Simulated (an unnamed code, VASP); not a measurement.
# Two plane-wave programs on Sb

```
CELL_PARAMETERS angstrom
3.41954 0.00000 0.00000
-1.70977 2.96140 0.00000
0.00000 0.00000 5.17010
ATOMIC_POSITIONS crystal
Sb 0.33333 0.66667 0.25000
Sb 0.66667 0.33333 0.75000
```

Change from the starting cell: strain +0.015 along x and y, -0.030 along z, atoms carried along.

Alike in both runs: task single point; functional PBE; dispersion D3(BJ); k mesh 18 × 18 × 10; occupations gaussian, width 0.15 eV; no spin polarisation.

```csv
,VASP,unnamed code
version,VASP 6.6.1,unnamed code
potentials or method,"VASP PAW PBE potentials, release 64 (Sb)","scalar-relativistic, plane waves, PAW"
plane-wave cutoff (eV),520,420
valence electrons in the cell,10,30
```

VASP gave:

- gap on the k mesh at the Fermi level (eV): none
- pressure (GPa): -0.3
- traceless stress, the component that is largest in VASP (GPa): -0.26

Question: Which values does the unnamed code return?

Answer: gap on the k mesh at the Fermi level (eV): none; pressure (GPa): -0.2; traceless stress, the component that is largest in VASP (GPa): -0.25.

A gap of «none» marks a metal or a gap that the smearing closes. VASP's potentials hold 10 valence electrons a cell and the unnamed code's 30, so a difference there can come from the potentials and not from the codes.

Neither program's run includes spin-orbit coupling.
